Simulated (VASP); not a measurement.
# NaHF2 (R-3m) in VASP: further runs, part 2 of 2

VASP 6.6.1. Earlier steps stand in the parts before.

### Step 3. Single point, PBEsol

This run uses another cell than the first one, of 12.96 Å³/atom.

INCAR reads:

```
ALGO     = Normal         # electronic algorithm
EDIFF    = 1E-7           # SCF threshold, eV
ENCUT    = 520            # plane-wave cutoff, eV
GGA      = PS             # functional
ISIF     = 2              # what is computed and relaxed
ISMEAR   = 0              # smearing method
LASPH    = T              # aspherical terms in the spheres
LCHARG   = F              # write CHGCAR
LREAL    = F              # projectors in reciprocal space
LWAVE    = F              # write WAVECAR
NBANDS   = 19             # bands
NELM     = 60             # most SCF steps
PREC     = Accurate       # precision mode
SIGMA    = 0.01           # smearing width, eV
```

KPOINTS reads:

```
k-points
0
Gamma
  8 8 8
```

POSCAR reads:

```
NaHF2
1.0
    1.8028076845      1.0408515019      4.6057887556
   -1.8028076845      1.0408515019      4.6057887556
    0.0000000000     -2.0817030039      4.6057887556
Na H F
1 1 2
Direct
    0.0000000000      0.0000000000      0.0000000000
    0.5000000000      0.5000000000      0.5000000000
    0.4169599171      0.4169599171      0.4169599171
    0.5830400829      0.5830400829      0.5830400829
```

Potentials or basis: VASP PAW PBE potentials, release 64 (Na_pv, H, F).

Run with:

```console
cat potpaw_PBE.64/Na_pv/POTCAR potpaw_PBE.64/H/POTCAR potpaw_PBE.64/F/POTCAR > POTCAR
mpirun -np 1 vasp_std > vasp.out
```

OUTCAR:

```text
EDIFF = 1E-7
   ENCUT = 520
   GGA = PS
   ISIF = 2
   ISMEAR = 0
   LASPH = T
   LREAL = F
   NELM = 60
   PREC = Accurate

 ion  position               nearest neighbor table
   1  0.000  0.000  0.000-
   2  0.500  0.500  0.500-   3 1.15   4 1.15
   3  0.417  0.417  0.417-   2 1.15
   4  0.583  0.583  0.583-   2 1.15

  LATTYP: Found a trigonal (rhomboedric) cell.
 ALAT       =     5.0543820055
 COS(alpha) =     0.7455557318

  Lattice vectors:

 A1 = (   1.8028076845,   1.0408515019,   4.6057887556)
 A2 = (  -1.8028076845,   1.0408515019,   4.6057887556)
 A3 = (   0.0000000000,  -2.0817030039,   4.6057887556)

Analysis of symmetry for initial positions (statically):
=====================================================================
 Subroutine PRICEL returns:
 Original cell was already a primitive cell.

 Routine SETGRP: Setting up the symmetry group for a
 trigonal (rhombohedral) supercell.

 Subroutine GETGRP returns: Found 12 space group operations
 (whereof 12 operations were pure point group operations)
 out of a pool of 12 trial point group operations.

The static configuration has the point symmetry D_3d.

Analysis of symmetry for dynamics (positions and initial velocities):
=====================================================================
 Subroutine PRICEL returns:
 Original cell was already a primitive cell.

 Routine SETGRP: Setting up the symmetry group for a
 trigonal (rhombohedral) supercell.

 Subroutine GETGRP returns: Found 12 space group operations
 (whereof 12 operations were pure point group operations)
 out of a pool of 12 trial point group operations.

The dynamic configuration has the point symmetry D_3d.
[... 117 lines left out ...]
   EFERMI =   0.00;   METHOD = LEGACY
   ISMEAR =     0;   SIGMA  =   0.01  broadening in eV -4-tet -1-fermi 0-gaus
   EFERMI_NEDOS =   21; number of points for ismear=-14 and -15
   IALGO  =     38    algorithm
   IMIX   =      4    mixing-type and parameters
     AMIX     =   0.40;   BMIX     =  1.00
     AMIX_MAG =   1.60;   BMIX_MAG =  1.00
  volume/ion in A,a.u.               =      12.96        87.48
  Fermi-wavevector in a.u.,A,eV,Ry     =   1.230131  2.324610 20.588628  1.513221
  Thomas-Fermi vector in A             =   2.364991
   LORBIT       =      0    0 simple, 1 ext, 2 COOP (PROOUT), +10 PAW based schemes
   GGA     = PS    functional components
   LHFCALC =     F    Hartree Fock is set to
   AEXX    =    0.0000 exact exchange contribution
   IVDW    =     0    specifies the selected vdW correction
   LEPSILON=     F    determine dielectric tensor
   LRPA    =     F    only Hartree local field effects (RPA)
 non-spin polarized calculation
 Gauss-broadening in eV      SIGMA  =   0.01
  energy-cutoff  :      520.00
  volume of cell :       51.86
 maximum number of plane-waves:      1421
 NGX is ok and might be reduce to    40

 number of electron      22.0000006 magnetization

 Free energy of the ion-electron system (eV)
  ---------------------------------------------------
  ext. energy  EPLUGINS =         0.00000000
  ---------------------------------------------------
  free energy    TOTEN  =       -17.67995106 eV

  energy without entropy =      -17.67995106  energy(sigma->0) =      -17.67995106

 E-fermi :  -4.1829     XC(G=0):  -7.8049

 val. band max:       -4.2244262425   @ k =   0.5000   0.5000   0.5000
 cond. band min:       2.4171356806   @ k =   0.0000   0.0000   0.0000
 fundamental gap:      6.6415619231
 Fermi energy:        -4.1828807730

 k-point     1 :       0.0000    0.0000    0.0000
  band No.  band energies     occupation
      1     -24.4931      2.00000
      2     -23.4531      2.00000
      3     -22.7621      2.00000
      4     -22.7621      2.00000
      5     -22.5706      2.00000
      6      -8.9932      2.00000
[... 505 lines left out ...]
      6      -8.7468      2.00000
[... 11 lines left out ...]
     18      14.2640      0.00000
     19      14.7941      0.00000

 [... further k-points ...]

------------------------ aborting loop because EDIFF is reached ----------------------------------------

  FORCE on cell =-STRESS in cart. coord.  units (eV):
  Direction    XX          YY          ZZ          XY          YZ          ZX
  --------------------------------------------------------------------------------------
  -------------------------------------------------------------------------------------
  Total       -0.7253051     -0.7253051     -0.5444725      0.0000000      0.0000000      0.0000000
  in kB      -22.4097934    -22.4097934    -16.8226003      0.0000000      0.0000000      0.0000000
  external PRESSURE =     -20.5473957 kB  Pullay stress =       0.0000000 kB

 VOLUME and BASIS-vectors are now :
 -----------------------------------------------------------------------------
  energy-cutoff  :      520.00
  volume of cell :       51.86
      direct lattice vectors                 reciprocal lattice vectors
     1.802807685  1.040851502  4.605788756     0.277345168  0.160125307  0.072372693
    -1.802807685  1.040851502  4.605788756    -0.277345168  0.160125307  0.072372693
     0.000000000 -2.081703004  4.605788756     0.000000000 -0.320250615  0.072372692

 POSITION                                       TOTAL-FORCE (eV/Angst)
 -----------------------------------------------------------------------------------
      0.00000      0.00000      0.00000         0.000000      0.000000      0.000000
      0.00000     -0.00000      6.90868        -0.000000     -0.000000      0.000000
      0.00000     -0.00000      5.76129         0.000000      0.000000     -0.067733
      0.00000     -0.00000      8.05608         0.000000     -0.000000      0.067733
 -----------------------------------------------------------------------------------
    total drift:                                0.000000      0.000000     -0.000000

  FREE ENERGIE OF THE ION-ELECTRON SYSTEM (eV)
  ---------------------------------------------------
  free  energy   TOTEN  =       -17.6799510551 eV

  energy  without entropy=      -17.6799510551  energy(sigma->0) =      -17.67995106
```

stdout:

```text
POSCAR found type information on POSCAR NaH F
 POSCAR found :  3 types and       4 ions
 scaLAPACK will be used
 -----------------------------------------------------------------------------
|                                                                             |
|                                                                             |
|     You enforced a specific xc type in the INCAR file but a different       |
|     I HOPE YOU KNOW WHAT YOU ARE DOING!                                     |
|                                                                             |
 -----------------------------------------------------------------------------

 LDA part: xc-table for (Slater+PW92), standard interpolation
 POSCAR, INCAR and KPOINTS ok, starting setup
 FFT: planning ... GRIDC
 FFT: planning ... GRID_SOFT
 FFT: planning ... GRID
 WAVECAR not read
 entering main loop
```

Wall time 64 s (1 thread of Intel Xeon 8481C, shared host); peak memory 0.26 GiB.

What came out:

* Free energy: -17.6800 eV
* Pressure: -2.1 GPa
* Largest force: 0.068 eV/Å
* Band gap on the k mesh: 6.64 eV (least direct gap 6.79 eV)

Forces in eV/Å, atoms in the order of the input:
```
Na   0.000  0.000  0.000
H    0.000  0.000  0.000
F    0.000  0.000 -0.068
F    0.000  0.000  0.068
```

Caveat: the PAW data sets were made with another functional, which shifts forces and pressure a little. A k mesh can miss the band edges.

### Step 4. Single point, PBEsol

This run uses another cell than the first one, of 9.73 Å³/atom.

INCAR reads:

```
SYSTEM = NaHF2
ALGO     = Normal         ! electronic algorithm
EDIFF    = 1E-7           ! SCF threshold, eV
ENCUT    = 520            ! plane-wave cutoff, eV
GGA      = PS             ! functional
ISIF     = 2              ! what is computed and relaxed
ISMEAR   = 0              ! smearing method
LASPH    = .True.         ! aspherical terms in the spheres
LCHARG   = .True.         ! write CHGCAR
LELF     = .True.         ! ELF
LREAL    = .False.        ! projectors in reciprocal space
LVHAR    = .True.       
LWAVE    = .False.        ! write WAVECAR
NBANDS   = 19             ! bands
NELM     = 100            ! most SCF steps
PREC     = Accurate       ! precision mode
SIGMA    = 0.01           ! smearing width, eV
```

KPOINTS reads:

```
k-points
0
Gamma
  8 8 8
  0 0 0
```

POSCAR reads:

```
NaHF2
1.0
    1.5643968369      0.9032049349      4.5909267244
   -1.5643968369      0.9032049349      4.5909267244
    0.0000000000     -1.8064098698      4.5909267244
Na H F
1 1 2
Direct
    0.0000000000      0.0000000000      0.0000000000
    0.5000000000      0.5000000000      0.5000000000
    0.4184624964      0.4184624964      0.4184624964
    0.5815375036      0.5815375036      0.5815375036
```

Run with:

```console
cat potpaw_PBE.64/Na_pv/POTCAR potpaw_PBE.64/H/POTCAR potpaw_PBE.64/F/POTCAR > POTCAR
mpirun -np 1 vasp_std > vasp.out
```

It took 92 s on 1 thread of Intel Xeon 8481C, shared host; peak memory 0.25 GiB.

The run converged. Its results:

- Free energy: -17.4541 eV
- Pressure: 10.2 GPa
- Largest force: 0.037 eV/Å
- Band gap on the k mesh: 7.58 eV (least direct gap 7.83 eV)

Forces in eV/Å, atoms in the order of the input:
```
Na   0.000  0.000  0.000
H    0.000  0.000  0.000
F    0.000  0.000 -0.037
F    0.000  0.000  0.037
```

Stress tensor (GPa, compression positive):
```
 9.90  0.00  0.00
 0.00  9.90  0.00
 0.00  0.00 10.65
```

Levels at points of the mesh, in eV from the valence-band top:
```tsv
k point	band 9	band 10	band 11	band 12	band 13	band 14
(0.00, 0.00, 0.00)	-0.35	-0.25	-0.25	7.58	13.95	14.87
(0.50, 0.00, 0.00)	-0.79	-0.61	-0.37	12.09	13.16	15.77
(0.50, 0.50, 0.00)	-0.89	-0.78	-0.25	13.22	13.45	14.59
(0.50, 0.50, 0.50)	-0.71	0.00	0.00	9.27	10.77	16.87
```

Caveat: the cell stands under pressure; the PAW data sets were made with another functional, which shifts forces and pressure a little. A k mesh can miss the band edges.

### Step 5. Single point, PBEsol

This run uses another cell than the first one, of 9.10 Å³/atom.

INCAR reads:

```
PREC     = Accurate       # precision mode
ENCUT    = 520            # plane-wave cutoff, eV
EDIFF    = 1E-6           # SCF threshold, eV
ISMEAR   = 0              # smearing method
SIGMA    = 0.01           # smearing width, eV
LREAL    = F              # projectors in reciprocal space
LASPH    = T              # aspherical terms in the spheres
NELM     = 100            # most SCF steps
ALGO     = Normal         # electronic algorithm
ISIF     = 2              # what is computed and relaxed
LWAVE    = F              # write WAVECAR
LCHARG   = F              # write CHGCAR
GGA      = PS             # functional
NBANDS   = 19             # bands
```

KPOINTS reads:

```
regular mesh
0
Gamma
  8 8 8
```

POSCAR reads:

```
NaHF2
1.0
    1.5076286790      0.8704298236      4.6239250487
   -1.5076286790      0.8704298236      4.6239250487
    0.0000000000     -1.7408596473      4.6239250487
Na H F
1 1 2
Direct
    0.0000000000      0.0000000000      0.0000000000
    0.5000000000      0.5000000000      0.5000000000
    0.4195552630      0.4195552630      0.4195552630
    0.5804447370      0.5804447370      0.5804447370
```

Run with:

```console
cat potpaw_PBE.64/Na_pv/POTCAR potpaw_PBE.64/H/POTCAR potpaw_PBE.64/F/POTCAR > POTCAR
mpirun -np 1 vasp_std > vasp.out
```

Run time: 49 s. Hardware: 1 thread of Intel Xeon 8481C, shared host; peak memory 0.25 GiB.

The run converged. Its results:

| Quantity | Value |
| --- | --- |
| Free energy | -17.2539 eV |
| Pressure | 15.3 GPa |
| Largest force | 0.023 eV/Å |
| Band gap on the k mesh | 7.81 eV (least direct gap 8.05 eV) |

Forces on the atoms (eV/Å):
```
Na   0.000  0.000  0.000
H    0.000  0.000  0.000
F    0.000  0.000 -0.023
F    0.000  0.000  0.023
```

Stress tensor (GPa, compression positive):
```
14.99  0.00  0.00
 0.00 14.99  0.00
 0.00  0.00 15.78
```

Levels at points of the mesh, in eV from the valence-band top:
```csv
k point,band 9,band 10,band 11,band 12,band 13,band 14
"(0.00, 0.00, 0.00)",-0.47,-0.24,-0.24,7.81,14.21,14.80
"(0.50, 0.00, 0.00)",-0.84,-0.75,-0.38,12.42,13.64,15.72
"(0.50, 0.50, 0.00)",-0.90,-0.89,-0.31,13.69,13.89,14.79
"(0.50, 0.50, 0.50)",-0.69,0.00,0.00,9.51,11.00,17.11
```

Caveat: the cell stands under pressure; the PAW data sets were made with another functional, which shifts forces and pressure a little. A k mesh can miss the band edges.

### Step 6. Overview

```csv
cell,gap on the mesh (eV),pressure (GPa),largest force (eV/Å)
"a = 4.949 Å, angles 39.0°, 4 atoms, atomic positions A",7.21,4.0,0.05
"a = 5.054 Å, angles 41.8°, 4 atoms, atomic positions B",6.64,-2.1,0.07
"a = 4.934 Å, angles 37.0°, 4 atoms, atomic positions C",7.58,10.2,0.04
"a = 4.941 Å, angles 35.5°, 4 atoms, atomic positions D",7.81,15.3,0.02
```

Alike in all rows: task single point; level PBEsol; potentials or basis VASP PAW PBE potentials, release 64 (Na_pv, H, F); no spin polarisation; k mesh 8 × 8 × 8; cutoff (eV) 520; smearing gaussian 0.01 eV.

Caveats: the PAW data sets were made with another functional, which shifts forces and pressure a little; the cell stands under pressure (at least some runs).

Absolute energies hang on the potentials; compare differences alone.
